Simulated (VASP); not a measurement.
# W (P6/mmm) in VASP: further runs

Runs on W. Level: PBE. Tasks: relaxation of cell and atoms.

Everything below comes from runs of VASP 6.6.1. Logs are shortened: lines on timing, memory, paths and dates and some standing lists are left out, and cuts for length are marked.

### Step 1. The cell of the first run

Symmetry: P6/mmm, No. 191, hexagonal system. The conventional cell has a = 4.470 Å, b = 4.470 Å, c = 2.771 Å, α = 90.00°, β = 90.00°, γ = 120.00°. Within 3.7 Å of W (site symmetry 6/mmm) lie 14 W at 2.77 to 2.93 Å. Within 3.4 Å of W (site symmetry -6m2) lie 11 W at 2.58 to 2.93 Å.

This isn't the form of W at room conditions, which is bcc.

### Step 2. Relaxation of cell and atoms, PBE, target pressure 8.7 GPa, at which the enthalpy is minimised

INCAR reads:

```
ALGO     = Normal         # electronic algorithm
EDIFF    = 1E-6           # SCF threshold, eV
EDIFFG   = -0.005         # ionic threshold
ENCUT    = 600            # plane-wave cutoff, eV
GGA      = PE             # functional
IBRION   = 2              # ionic algorithm
ISIF     = 3              # what is computed and relaxed
ISMEAR   = -1             # smearing method
LASPH    = True           # aspherical terms in the spheres
LCHARG   = False          # write CHGCAR
LREAL    = False          # projectors in reciprocal space
LWAVE    = False          # write WAVECAR
NELM     = 60             # most SCF steps
NSW      = 60             # ionic steps
PREC     = Accurate       # precision mode
PSTRESS  = 87.0         
SIGMA    = 0.08           # smearing width, eV
```

KPOINTS reads:

```
k-points
0
Gamma
  8 8 11
```

POSCAR reads:

```
W
1.0
    4.4697552902      0.0000000000      0.0000000000
   -2.2348776451      3.8709216301      0.0000000000
    0.0000000000      0.0000000000      2.7712482800
W
3
Direct
    0.0000000000      0.0000000000      0.0000000000
    0.3333333333      0.6666666667      0.5000000000
    0.6666666667      0.3333333333      0.5000000000
```

Potentials or basis: VASP PAW PBE potentials, release 64 (W_sv).

The run is started by

```console
$ cat potpaw_PBE.64/W_sv/POTCAR > POTCAR
$ mpirun -np 1 vasp_std > vasp.out
```

OUTCAR:

```text
EDIFF = 1E-6
   EDIFFG = -0.005
   ENCUT = 600
   GGA = PE
   IBRION = 2
   ISIF = 3
   ISMEAR = -1
   LASPH = True
   LREAL = False
   NELM = 60
   NSW = 60
   PREC = Accurate
   PSTRESS = 87.0

 ion  position               nearest neighbor table
   1  0.000  0.000  0.000-   2 2.93   3 2.93   2 2.93   3 2.93   3 2.93   3 2.93   2 2.93   2 2.93
                             3 2.93   3 2.93   2 2.93   2 2.93
   2  0.333  0.667  0.500-   3 2.58   3 2.58   3 2.58   1 2.93   1 2.93   1 2.93   1 2.93   1 2.93
                             1 2.93
   3  0.667  0.333  0.500-   2 2.58   2 2.58   2 2.58   1 2.93   1 2.93   1 2.93   1 2.93   1 2.93
                             1 2.93

  LATTYP: Found a hexagonal cell.
 ALAT       =     4.4697552902
 C/A-ratio  =     0.6200000000

  Lattice vectors:

 A1 = (   4.4697552902,   0.0000000000,   0.0000000000)
 A2 = (  -2.2348776451,   3.8709216301,   0.0000000000)
 A3 = (   0.0000000000,   0.0000000000,   2.7712482800)

Analysis of symmetry for initial positions (statically):
=====================================================================
 Subroutine PRICEL returns:
 Original cell was already a primitive cell.

 Routine SETGRP: Setting up the symmetry group for a
 hexagonal supercell.

 Subroutine GETGRP returns: Found 24 space group operations
 (whereof 24 operations were pure point group operations)
 out of a pool of 24 trial point group operations.

The static configuration has the point symmetry D_6h.

Analysis of symmetry for dynamics (positions and initial velocities):
=====================================================================
 Subroutine PRICEL returns:
 Original cell was already a primitive cell.

 Routine SETGRP: Setting up the symmetry group for a
 hexagonal supercell.

 Subroutine GETGRP returns: Found 24 space group operations
 (whereof 24 operations were pure point group operations)
 out of a pool of 24 trial point group operations.

The dynamic configuration has the point symmetry D_6h.

 Subroutine INISYM returns: Found 24 space group operations
 (whereof 24 operations are pure point group operations),
 and found     1 'primitive' translations
[... 106 lines left out ...]
   TEBEG  =    0.0;   TEEND  =   0.0 temperature during run
   PSTRESS=   87.0 pullay stress
   NELECT =      42.0000    total number of electrons
   NUPDOWN=      -1.0000    fix difference up-down
   EMIN   =  10.00;   EMAX   =-10.00  energy-range for DOS
   EFERMI =   0.00;   METHOD = LEGACY
   ISMEAR =    -1;   SIGMA  =   0.08  broadening in eV -4-tet -1-fermi 0-gaus
   EFERMI_NEDOS =   21; number of points for ismear=-14 and -15
   IALGO  =     38    algorithm
   IMIX   =      4    mixing-type and parameters
     AMIX     =   0.40;   BMIX     =  1.00
     AMIX_MAG =   1.60;   BMIX_MAG =  1.00
  volume/ion in A,a.u.               =      15.98       107.86
  Fermi-wavevector in a.u.,A,eV,Ry     =   1.566391  2.960049 33.382977  2.453580
  Thomas-Fermi vector in A             =   2.668726
   LORBIT       =      0    0 simple, 1 ext, 2 COOP (PROOUT), +10 PAW based schemes
   GGA     = PE    functional components
   LHFCALC =     F    Hartree Fock is set to
   AEXX    =    0.0000 exact exchange contribution
   IVDW    =     0    specifies the selected vdW correction
   LEPSILON=     F    determine dielectric tensor
   LRPA    =     F    only Hartree local field effects (RPA)
 conjugate gradient relaxation of ions
 non-spin polarized calculation
  energy-cutoff  :      600.00
  volume of cell :       47.95
 maximum number of plane-waves:      1631
 NGX is ok and might be reduce to    36

--------------------------------------- Ionic step        1  -------------------------------------------

 number of electron      42.0000002 magnetization

 Free energy of the ion-electron system (eV)
  ---------------------------------------------------
  ext. energy  EPLUGINS =         0.00000000
  ---------------------------------------------------
  free energy    TOTEN  =       -36.71118757 eV

  energy without entropy =      -36.59585352  energy(sigma->0) =      -36.65352055

------------------------ aborting loop because EDIFF is reached ----------------------------------------

  FORCE on cell =-STRESS in cart. coord.  units (eV):
  Direction    XX          YY          ZZ          XY          YZ          ZX
  --------------------------------------------------------------------------------------
  -------------------------------------------------------------------------------------
  Total        6.9148672      6.9148672     -3.4314526      0.0000000      0.0000000     -0.0000000
  in kB      231.0579213    231.0579213   -114.6608134      0.0000000      0.0000000     -0.0000000
  external PRESSURE =      28.8183430 kB  Pullay stress =      87.0000000 kB
[... 100 lines left out ...]
  energy  without entropy=      -37.1586201691  energy(sigma->0) =      -37.20351643

  enthalpy is  TOTEN    =       -34.5847962823 eV   P V=        2.6636164090

[... ionic steps 4 to 7 ...]

--------------------------------------- Ionic step        8  -------------------------------------------

 number of electron      42.0000006 magnetization

------------------------ aborting loop because EDIFF is reached ----------------------------------------
[... 73 lines left out ...]
--------------------------------------- Ionic step       10  -------------------------------------------

 number of electron      42.0000006 magnetization

 Free energy of the ion-electron system (eV)
  ---------------------------------------------------
  ext. energy  EPLUGINS =         0.00000000
  ---------------------------------------------------
  free energy    TOTEN  =       -37.21822502 eV

  energy without entropy =      -37.12984529  energy(sigma->0) =      -37.17403515

 E-fermi :  10.9983     XC(G=0): -13.5289

 val. band max:       10.9905745641   @ k =   0.3750   0.0000   0.2727
 cond. band min:      11.0006916898   @ k =   0.2500   0.0000   0.4545
 fundamental gap:      0.0101171257
 Fermi energy:        10.9982710718

 k-point     1 :       0.0000    0.0000    0.0000
  band No.  band energies     occupation
      1     -62.9529      2.00000
      2     -62.8010      2.00000
      3     -62.6960      2.00000
      4     -27.3931      2.00000
      5     -27.3931      2.00000
      6     -27.3056      2.00000
[... 661 lines left out ...]
     24      12.2178      0.00000
     25      13.2258      0.00000

 [... further k-points ...]

------------------------ aborting loop because EDIFF is reached ----------------------------------------

  FORCE on cell =-STRESS in cart. coord.  units (eV):
  Direction    XX          YY          ZZ          XY          YZ          ZX
  --------------------------------------------------------------------------------------
  -------------------------------------------------------------------------------------
  Total        2.6297663      2.6297663      2.6128145      0.0000000     -0.0000000      0.0000000
  in kB       87.2739127     87.2739127     86.7113359      0.0000000     -0.0000000      0.0000000
  external PRESSURE =       0.0863871 kB  Pullay stress =      87.0000000 kB
[... 22 lines left out ...]
  energy  without entropy=      -37.1298452885  energy(sigma->0) =      -37.17403515

  enthalpy is  TOTEN    =       -34.5967123517 eV   P V=        2.6215126658

 reached required accuracy - stopping structural energy minimisation
```

CONTCAR:

```text
W
   1.00000000000000
     4.6398191634627661    0.0000000000000000   -0.0000000000000000
    -2.3199095817313831    4.0182012646309593   -0.0000000000000000
    -0.0000000000000000    0.0000000000000000    2.5894680080080308
  W
     3
Direct
     0.0000000000000000    0.0000000000000000    0.0000000000000000
     0.3333333332999970    0.6666666667000030    0.5000000000000000
     0.6666666667000030    0.3333333332999970    0.5000000000000000

  0.00000000E+00  0.00000000E+00  0.00000000E+00
  0.00000000E+00  0.00000000E+00  0.00000000E+00
  0.00000000E+00  0.00000000E+00  0.00000000E+00
```

Wall time 6.9 min (1 thread of Intel Xeon Platinum 8259CL at 2.50GHz (Skylake/Cascade Lake), shared host); peak memory 0.23 GiB.

What came out:

```
Free energy                                                : -37.2182 eV
Relaxed volume                                             : 16.09 Å³/atom
Relaxed cell                                               : a = 4.640 Å, b = 4.640 Å, c = 2.589 Å, α = 90.00°, β = 90.00°, γ = 120.00°
Space group after relaxing (to 0.1 Å)                      : P6/mmm (No. 191)
Energy change on relaxing (the run minimises the enthalpy) : -169.0 meV/atom
Ionic steps                                                : 10
Pressure after relaxing                                    : 8.7 GPa
Band gap on the k mesh                                     : zero (bands 21 and 22 overlap by 0.70 eV)
```

Step by step:
| step | energy change (eV) | largest force (eV/Å) | pressure (GPa) | volume (Å³) |
| --- | --- | --- | --- | --- |
| 1 | 0.0000 | 0.0000 | 11.58 | 47.95 |
| 2 | -0.3272 | 0.0000 | 3.93 | 49.51 |
| 3 | -0.5372 | 0.0000 | 3.93 | 49.05 |
| 4 | -0.5331 | 0.0000 | 4.22 | 48.98 |
| 5 | -0.5356 | 0.0000 | 4.12 | 49.01 |
| 6 | -0.2668 | 0.0000 | 24.68 | 46.15 |
| 7 | -0.5105 | 0.0000 | 8.30 | 48.35 |
| 8 | -0.5095 | 0.0000 | 8.43 | 48.33 |
| 9 | -0.5037 | 0.0000 | 9.00 | 48.22 |
| 10 | -0.5070 | 0.0000 | 8.71 | 48.28 |

Final structure:
```
CELL_PARAMETERS angstrom
4.63982 0.00000 0.00000
-2.31991 4.01820 0.00000
0.00000 0.00000 2.58947
ATOMIC_POSITIONS crystal
W 0.00000 0.00000 0.00000
W 0.33333 0.66667 0.50000
W 0.66667 0.33333 0.50000
```

Caveat: the cell is relaxed towards a set pressure, so the run minimises the enthalpy, not the energy; spin-orbit coupling is left out, which moves the levels of the heavy elements.

### Step 3. Relaxation of cell and atoms, PBE, target pressure 8.7 GPa, at which the enthalpy is minimised

This run uses another cell than the first one, of 16.06 Å³/atom.

INCAR reads:

```
SYSTEM = W
PREC = Accurate
ENCUT = 600
EDIFF = 1E-6
ISMEAR = -1
SIGMA = 0.08
LREAL = .FALSE.
LASPH = .TRUE.
NELM = 60
ALGO = Normal
ISIF = 3
LWAVE = .FALSE.
LCHARG = .FALSE.
GGA = PE
IBRION = 2
NSW = 32
EDIFFG = -0.005
PSTRESS = 87.0
```

KPOINTS reads:

```
Automatic mesh
0
G
  8 8 11
  0 0 0
```

POSCAR reads:

```
W
1.0
    4.6379062511      0.0000000000      0.0000000000
   -2.3189531256      4.0165446338      0.0000000000
    0.0000000000      0.0000000000      2.5856530506
W
3
Direct
    0.0000000000      0.0000000000      0.0000000000
    0.3333333333      0.6666666667      0.5000000000
    0.6666666667      0.3333333333      0.5000000000
```

Potentials or basis: VASP PAW PBE potentials, release 64 (W_sv).

The run is started by

```console
$ cat potpaw_PBE.64/W_sv/POTCAR > POTCAR
$ mpirun -np 1 vasp_std > vasp.out
```

OUTCAR:

```text
SYSTEM = W
   PREC = Accurate
   ENCUT = 600
   EDIFF = 1E-6
   ISMEAR = -1
   LREAL = .FALSE.
   LASPH = .TRUE.
   NELM = 60
   ISIF = 3
   GGA = PE
   IBRION = 2
   NSW = 32
   EDIFFG = -0.005
   PSTRESS = 87.0

 ion  position               nearest neighbor table
   1  0.000  0.000  0.000-   2 2.97   3 2.97   2 2.97   3 2.97   3 2.97   3 2.97   2 2.97   2 2.97
                             3 2.97   3 2.97   2 2.97   2 2.97
   2  0.333  0.667  0.500-   3 2.68   3 2.68   3 2.68   1 2.97   1 2.97   1 2.97   1 2.97   1 2.97
                             1 2.97
   3  0.667  0.333  0.500-   2 2.68   2 2.68   2 2.68   1 2.97   1 2.97   1 2.97   1 2.97   1 2.97
                             1 2.97

  LATTYP: Found a hexagonal cell.
 ALAT       =     4.6379062511
 C/A-ratio  =     0.5575043803

  Lattice vectors:

 A1 = (   4.6379062511,   0.0000000000,   0.0000000000)
 A2 = (  -2.3189531256,   4.0165446338,   0.0000000000)
 A3 = (   0.0000000000,   0.0000000000,   2.5856530506)

Analysis of symmetry for initial positions (statically):
=====================================================================
 Subroutine PRICEL returns:
 Original cell was already a primitive cell.

 Routine SETGRP: Setting up the symmetry group for a
 hexagonal supercell.

[... 174 lines left out ...]
  Direction    XX          YY          ZZ          XY          YZ          ZX
  --------------------------------------------------------------------------------------
  -------------------------------------------------------------------------------------
  Total        2.7777813      2.7777813      2.9526926     -0.0000000      0.0000000      0.0000000
  in kB       92.3982657     92.3982657     98.2163980     -0.0000000      0.0000000      0.0000000
  external PRESSURE =       7.3376431 kB  Pullay stress =      87.0000000 kB
[... 182 lines left out ...]
--------------------------------------- Ionic step        6  -------------------------------------------

 number of electron      41.9999999 magnetization

 Free energy of the ion-electron system (eV)
  ---------------------------------------------------
  ext. energy  EPLUGINS =         0.00000000
  ---------------------------------------------------
  free energy    TOTEN  =       -37.21844226 eV

  energy without entropy =      -37.13005891  energy(sigma->0) =      -37.17425058

 E-fermi :  10.9993     XC(G=0): -13.5293

 val. band max:       10.9916099559   @ k =   0.3750   0.0000   0.2727
 cond. band min:      11.0015959117   @ k =   0.2500   0.0000   0.4545
 fundamental gap:      0.0099859558
 Fermi energy:        10.9992897098

 k-point     1 :       0.0000    0.0000    0.0000
  band No.  band energies     occupation
      1     -62.9513      2.00000
      2     -62.7996      2.00000
      3     -62.6945      2.00000
      4     -27.3921      2.00000
      5     -27.3921      2.00000
      6     -27.3044      2.00000
[... 661 lines left out ...]
     24      12.2192      0.00000
     25      13.2272      0.00000

 [... further k-points ...]

------------------------ aborting loop because EDIFF is reached ----------------------------------------

  FORCE on cell =-STRESS in cart. coord.  units (eV):
  Direction    XX          YY          ZZ          XY          YZ          ZX
  --------------------------------------------------------------------------------------
  -------------------------------------------------------------------------------------
  Total        2.6347863      2.6347863      2.6131617     -0.0000000     -0.0000000      0.0000000
  in kB       87.4474753     87.4474753     86.7297636     -0.0000000     -0.0000000      0.0000000
  external PRESSURE =       0.2082381 kB  Pullay stress =      87.0000000 kB
[... 22 lines left out ...]
  energy  without entropy=      -37.1300589054  energy(sigma->0) =      -37.17425058

  enthalpy is  TOTEN    =       -34.5971383432 eV   P V=        2.6213039140

 reached required accuracy - stopping structural energy minimisation
```

Wall time 4.1 min (1 thread of Intel Xeon Platinum 8259CL at 2.50GHz (Skylake/Cascade Lake), shared host); peak memory 0.23 GiB.

What came out:

```
Free energy                                                : -37.2184 eV
Relaxed volume                                             : 16.09 Å³/atom
Relaxed cell                                               : a = 4.640 Å, b = 4.640 Å, c = 2.590 Å, α = 90.00°, β = 90.00°, γ = 120.00°
Space group after relaxing (to 0.1 Å)                      : P6/mmm (No. 191)
Energy change on relaxing (the run minimises the enthalpy) : -2.1 meV/atom
Ionic steps                                                : 6
Pressure after relaxing                                    : 8.7 GPa
Band gap on the k mesh                                     : zero (bands 21 and 22 overlap by 0.70 eV)
```

Step by step:
| step | energy change (eV) | largest force (eV/Å) | pressure (GPa) | volume (Å³) |
| --- | --- | --- | --- | --- |
| 1 | 0.0000 | 0.0000 | 9.43 | 48.17 |
| 2 | -0.0248 | 0.0000 | 6.14 | 48.68 |
| 3 | -0.0067 | 0.0000 | 8.63 | 48.28 |
| 4 | -0.0063 | 0.0000 | 8.68 | 48.28 |
| 5 | -0.0065 | 0.0000 | 8.75 | 48.28 |
| 6 | -0.0062 | 0.0000 | 8.72 | 48.27 |

Final structure:
```xyz
3
Lattice="4.6396 0.0000 0.0000 -2.3198 4.0180 0.0000 0.0000 0.0000 2.5895" Properties=species:S:1:pos:R:3 pbc="T T T"
W     0.0000    0.0000    0.0000
W     0.0000    2.6787    1.2948
W     2.3198    1.3393    1.2948
```

Levels at points of the mesh, in eV from the Fermi level:
```
           k point  band 19  band 20  band 21  band 22  band 23  band 24
(0.00, 0.00, 0.00)    -2.48    -2.28    -0.29    -0.29     2.19     2.19
(0.50, 0.00, 0.00)    -2.26    -2.12     0.40     0.99     2.44     2.48
```

Caveat: the cell is relaxed towards a set pressure, so the run minimises the enthalpy, not the energy; spin-orbit coupling is left out, which moves the levels of the heavy elements.
